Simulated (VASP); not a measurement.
# Ti2P3 (R-3m) in VASP: further runs

The runs below take Ti2P3 through single point, with PBE.

Program: VASP 6.6.1. These are calculated values, not measurements. Logs are shortened: lines on timing, memory, paths and dates and some standing lists are left out, and cuts for length are marked.

## 1. The cell of the first run

It takes space group R-3m (No. 166, trigonal). Conventional cell: a = 3.318 Å, b = 3.318 Å, c = 24.363 Å, α = 90.00°, β = 90.00°, γ = 120.00°. Within 3.6 Å of Ti (site symmetry 3m) lie 6 P at 2.41 to 2.57 Å and 9 Ti at 3.32 to 3.51 Å. P (site symmetry -3m) has 6 Ti at 2.41 Å and 6 P at 3.32 Å within 3.4 Å. P (site symmetry 3m) has 3 Ti at 2.57 Å and 9 P at 2.59 to 3.32 Å within 3.4 Å.

## 2. Single point, PBE

INCAR reads:

```
SYSTEM = Ti2P3
PREC = Accurate
ENCUT = 520
EDIFF = 1E-6
ISMEAR = 0
SIGMA = 0.1
LREAL = .False.
LASPH = .True.
NELM = 80
ALGO = Normal
ISIF = 2
LWAVE = .False.
LCHARG = .False.
GGA = PE
NBANDS = 28
```

KPOINTS reads:

```
Automatic mesh
0
Gamma
  6 6 6
  0 0 0
```

POSCAR reads:

```
Ti2P3
1.0
    1.6589294095      0.9577833411      8.1210504530
   -1.6589294095      0.9577833411      8.1210504530
    0.0000000000     -1.9155666823      8.1210504530
Ti P
2 3
Direct
    0.3935941522      0.3935941522      0.3935941522
    0.6064058478      0.6064058478      0.6064058478
    0.0000000000      0.0000000000      0.0000000000
    0.2025298682      0.2025298682      0.2025298682
    0.7974701318      0.7974701318      0.7974701318
```

Potentials or basis: VASP PAW PBE potentials, release 64 (Ti_sv, P).

On the command line:

```
cat potpaw_PBE.64/Ti_sv/POTCAR potpaw_PBE.64/P/POTCAR > POTCAR
mpirun -np 1 vasp_std > vasp.out
```

OUTCAR:

```text
SYSTEM = Ti2P3
   PREC = Accurate
   ENCUT = 520
   EDIFF = 1E-6
   ISMEAR = 0
   LREAL = .False.
   LASPH = .True.
   NELM = 80
   ISIF = 2
   GGA = PE

 ion  position               nearest neighbor table
   1  0.394  0.394  0.394-   3 2.41   3 2.41   3 2.41   5 2.57   5 2.57   5 2.57
   2  0.606  0.606  0.606-   3 2.41   3 2.41   3 2.41   4 2.57   4 2.57   4 2.57
   3  0.000  0.000  0.000-   2 2.41   1 2.41   2 2.41   2 2.41   1 2.41   1 2.41
   4  0.203  0.203  0.203-   2 2.57   2 2.57   2 2.57   5 2.59   5 2.59   5 2.59
   5  0.797  0.797  0.797-   1 2.57   1 2.57   1 2.57   4 2.59   4 2.59   4 2.59

  LATTYP: Found a trigonal (rhomboedric) cell.
 ALAT       =     8.3439113235
 COS(alpha) =     0.9209418862

  Lattice vectors:

 A1 = (   1.6589294095,   0.9577833411,   8.1210504530)
 A2 = (  -1.6589294095,   0.9577833411,   8.1210504530)
 A3 = (   0.0000000000,  -1.9155666823,   8.1210504530)

Analysis of symmetry for initial positions (statically):
=====================================================================
 Subroutine PRICEL returns:
 Original cell was already a primitive cell.

 Routine SETGRP: Setting up the symmetry group for a
 trigonal (rhombohedral) supercell.

 Subroutine GETGRP returns: Found 12 space group operations
 (whereof 12 operations were pure point group operations)
 out of a pool of 12 trial point group operations.

The static configuration has the point symmetry D_3d.

Analysis of symmetry for dynamics (positions and initial velocities):
=====================================================================
 Subroutine PRICEL returns:
 Original cell was already a primitive cell.

 Routine SETGRP: Setting up the symmetry group for a
 trigonal (rhombohedral) supercell.

 Subroutine GETGRP returns: Found 12 space group operations
 (whereof 12 operations were pure point group operations)
 out of a pool of 12 trial point group operations.

The dynamic configuration has the point symmetry D_3d.

 Subroutine INISYM returns: Found 12 space group operations
 (whereof 12 operations are pure point group operations),
 and found     1 'primitive' translations

----------------------------------------------------------------------------------------

                                     Primitive cell

  volume of cell :      77.4210

  direct lattice vectors                    reciprocal lattice vectors
     1.658929410  0.957783341  8.121050453     0.301399202  0.174012910  0.041045593
    -1.658929410  0.957783341  8.121050453    -0.301399202  0.174012910  0.041045593
     0.000000000 -1.915566682  8.121050453     0.000000000 -0.348025821  0.041045593

  length of vectors
     8.343911323  8.343911323  8.343911324     0.350437887  0.350437887  0.350437887

  position of ions in fractional coordinates (direct lattice)
     0.393594152  0.393594152  0.393594152
     0.606405848  0.606405848  0.606405848
     0.000000000  0.000000000  0.000000000
     0.202529868  0.202529868  0.202529868
     0.797470132  0.797470132  0.797470132

  ion indices of the primitive-cell ions
   primitive index   ion index
                 1           1
                 2           2
                 3           3
                 4           4
                 5           5

----------------------------------------------------------------------------------------

 KPOINTS: Automatic mesh

Automatic generation of k-mesh.
 Grid dimensions read from file:
 generate k-points for:    6    6    6

 Generating k-lattice:

  Cartesian coordinates                     Fractional coordinates (reciprocal lattice)
     0.050233200  0.029002152  0.006840932     0.166666667  0.000000000  0.000000000
    -0.050233200  0.029002152  0.006840932     0.000000000  0.166666667  0.000000000
     0.000000000 -0.058004303  0.006840932     0.000000000  0.000000000  0.166666667

  Length of vectors
     0.058406314  0.058406314  0.058406314

  Shift w.r.t. Gamma in fractional coordinates (k-lattice)
     0.000000000  0.000000000  0.000000000

 Subroutine IBZKPT returns following result:
 ===========================================

 Found     32 irreducible k-points:

 Following reciprocal coordinates:
            Coordinates               Weight
  0.000000  0.000000  0.000000      1.000000
  0.166667  0.000000  0.000000      6.000000
  0.333333  0.000000  0.000000      6.000000
  0.500000  0.000000  0.000000      3.000000
  0.166667  0.166667  0.000000      6.000000
  0.333333  0.166667  0.000000     12.000000
[... 16 lines left out ...]
  0.500000  0.500000  0.166667      6.000000
 -0.333333  0.500000  0.166667     12.000000
 [... further k-points ...]
   k-points           NKPTS =     32   k-points in BZ     NKDIM =     32   number of bands    NBANDS=     28
   number of dos      NEDOS =    301   number of ions     NIONS =      5
   total plane-waves  NPLWV = 262144
   dimension x,y,z NGX =    64 NGY =   64 NGZ =   64
   dimension x,y,z NGXF=   128 NGYF=  128 NGZF=  128
   ions per type =               2   3
   NGX,Y,Z   is equivalent  to a cutoff of  12.75, 12.75, 12.75 a.u.
   NGXF,Y,Z  is equivalent  to a cutoff of  25.50, 25.50, 25.50 a.u.
 SYSTEM =  Ti2P3
   PREC   = accura    normal or accurate (medium, high low for compatibility)
   ISTART =      0    job   : 0-new  1-cont  2-samecut
   ICHARG =      2    charge: 1-file 2-atom 10-const
   ISPIN  =      1    spin polarized calculation?
   LNONCOLLINEAR =      F non collinear calculations
   LSORBIT =      F    spin-orbit coupling
   LASPH  =      T    aspherical Exc in radial PAW
   ENCUT  =  520.0 eV  38.22 Ry    6.18 a.u.  15.51 15.51 15.51*2*pi/ulx,y,z
   NELM   =     80;   NELMIN=  2; NELMDL= -5     # of ELM steps
   EDIFF  = 0.1E-05   stopping-criterion for ELM
   LREAL  =      F    real-space projection
[... 7 lines left out ...]
   TEBEG  =    0.0;   TEEND  =   0.0 temperature during run
   PSTRESS=    0.0 pullay stress
   NELECT =      39.0000    total number of electrons
   NUPDOWN=      -1.0000    fix difference up-down
   EMIN   =  10.00;   EMAX   =-10.00  energy-range for DOS
   EFERMI =   0.00;   METHOD = LEGACY
   ISMEAR =     0;   SIGMA  =   0.10  broadening in eV -4-tet -1-fermi 0-gaus
   EFERMI_NEDOS =   21; number of points for ismear=-14 and -15
   IALGO  =     38    algorithm
   IMIX   =      4    mixing-type and parameters
     AMIX     =   0.40;   BMIX     =  1.00
     AMIX_MAG =   1.60;   BMIX_MAG =  1.00
  volume/ion in A,a.u.               =      15.48       104.49
  Fermi-wavevector in a.u.,A,eV,Ry     =   1.302597  2.461552 23.085815  1.696760
  Thomas-Fermi vector in A             =   2.433655
   LORBIT       =      0    0 simple, 1 ext, 2 COOP (PROOUT), +10 PAW based schemes
   GGA     = PE    functional components
   LHFCALC =     F    Hartree Fock is set to
   AEXX    =    0.0000 exact exchange contribution
   IVDW    =     0    specifies the selected vdW correction
   LEPSILON=     F    determine dielectric tensor
   LRPA    =     F    only Hartree local field effects (RPA)
 non-spin polarized calculation
 Gauss-broadening in eV      SIGMA  =   0.10
  energy-cutoff  :      520.00
  volume of cell :       77.42
 maximum number of plane-waves:      2106
 NGX is ok and might be reduce to    64

 number of electron      39.0000002 magnetization

 Free energy of the ion-electron system (eV)
  ---------------------------------------------------
  ext. energy  EPLUGINS =         0.00000000
  ---------------------------------------------------
  free energy    TOTEN  =       -35.14484146 eV

  energy without entropy =      -35.12727137  energy(sigma->0) =      -35.13605642

 E-fermi :   8.7277     XC(G=0): -11.4145

 val. band max:        8.7147756551   @ k =   0.1667   0.1667   0.1667
 cond. band min:       8.7302066011   @ k =   0.5000   0.3333   0.1667
 fundamental gap:      0.0154309460
 Fermi energy:         8.7277075151

 k-point     1 :       0.0000    0.0000    0.0000
  band No.  band energies     occupation
      1     -48.0652      2.00000
      2     -48.0578      2.00000
      3     -24.3956      2.00000
      4     -24.3098      2.00000
      5     -24.2901      2.00000
      6     -24.2901      2.00000
[... 20 lines left out ...]
     27      11.1663      0.00000
     28      12.2655      0.00000

 k-point     2 :       0.1667    0.0000    0.0000
  band No.  band energies     occupation
      1     -48.0603      2.00000
      2     -48.0539      2.00000
      3     -24.3854      2.00000
      4     -24.3348      2.00000
      5     -24.3226      2.00000
      6     -24.3047      2.00000
[... 20 lines left out ...]
     27      12.6308      0.00000
     28      13.1126      0.00000

 k-point     3 :       0.3333    0.0000    0.0000
  band No.  band energies     occupation
      1     -48.0504      2.00000
      2     -48.0463      2.00000
      3     -24.4249      2.00000
      4     -24.4105      2.00000
      5     -24.3459      2.00000
      6     -24.3229      2.00000
[... 20 lines left out ...]
     27      11.7564      0.00000
     28      12.0037      0.00000

 k-point     4 :       0.5000    0.0000    0.0000
  band No.  band energies     occupation
      1     -48.0451      2.00000
      2     -48.0428      2.00000
      3     -24.4670      2.00000
      4     -24.4492      2.00000
      5     -24.3335      2.00000
      6     -24.3302      2.00000
[... 578 lines left out ...]
     27      12.0312      0.00000
     28      12.4502      0.00000

 k-point    23 :       0.5000    0.5000    0.1667
  band No.  band energies     occupation
      1     -48.0504      2.00000
      2     -48.0463      2.00000
      3     -24.4248      2.00000
      4     -24.4105      2.00000
      5     -24.3456      2.00000
      6     -24.3229      2.00000
[... 20 lines left out ...]
     27      12.2172      0.00000
     28      13.2207      0.00000

 k-point    24 :      -0.3333    0.5000    0.1667
  band No.  band energies     occupation
      1     -48.0451      2.00000
      2     -48.0428      2.00000
      3     -24.4440      2.00000
      4     -24.4293      2.00000
      5     -24.3557      2.00000
      6     -24.3440      2.00000
[... 20 lines left out ...]
     27      12.0398      0.00000
     28      12.4028      0.00000

 [... further k-points ...]
[... 5 lines left out ...]
  --------------------------------------------------------------------------------------
  -------------------------------------------------------------------------------------
  Total       -0.0081832     -0.0081832      0.0709178     -0.0000000     -0.0000000      0.0000000
  in kB       -0.1693451     -0.1693451      1.4675973     -0.0000000     -0.0000000      0.0000000
  external PRESSURE =       0.3763023 kB  Pullay stress =       0.0000000 kB

 VOLUME and BASIS-vectors are now :
 -----------------------------------------------------------------------------
  energy-cutoff  :      520.00
  volume of cell :       77.42
      direct lattice vectors                 reciprocal lattice vectors
     1.658929410  0.957783341  8.121050453     0.301399202  0.174012910  0.041045593
    -1.658929410  0.957783341  8.121050453    -0.301399202  0.174012910  0.041045593
     0.000000000 -1.915566682  8.121050453     0.000000000 -0.348025821  0.041045593

 POSITION                                       TOTAL-FORCE (eV/Angst)
 -----------------------------------------------------------------------------------
      0.00000     -0.00000      9.58919         0.000000     -0.000000      0.005791
      0.00000     -0.00000     14.77396         0.000000      0.000000     -0.005791
      0.00000      0.00000      0.00000        -0.000000      0.000000     -0.000000
      0.00000     -0.00000      4.93427         0.000000      0.000000     -0.018269
      0.00000     -0.00000     19.42889         0.000000     -0.000000      0.018269
 -----------------------------------------------------------------------------------
    total drift:                                0.000000      0.000000      0.000000

  FREE ENERGIE OF THE ION-ELECTRON SYSTEM (eV)
  ---------------------------------------------------
  free  energy   TOTEN  =       -35.1448414649 eV

  energy  without entropy=      -35.1272713716  energy(sigma->0) =      -35.13605642
```

It took 5.2 min on 1 thread of Intel Xeon 6975P-C (Granite Rapids), shared host; peak memory 0.52 GiB.

What came out:

* Free energy: -35.1448 eV
* Pressure: 0.0 GPa
* Largest force: 0.018 eV/Å
* Band gap on the k mesh: zero (an odd number of electrons rules out a gap without spin polarisation)

Forces on the atoms (eV/Å):
```
Ti   0.000  0.000  0.006
Ti   0.000  0.000 -0.006
P    0.000  0.000  0.000
P    0.000  0.000 -0.018
P    0.000  0.000  0.018
```

Caveat: the k points lie up to 0.37 Å⁻¹ apart, too coarse for converged energies and pressures of a metal; an odd number of electrons without spin polarisation forces a metal; a magnetic or distorted state may lie lower.

(Part 1 of 2 ends here.)

The gap in the log of VASP goes by the Fermi energy; the results here count the filled bands.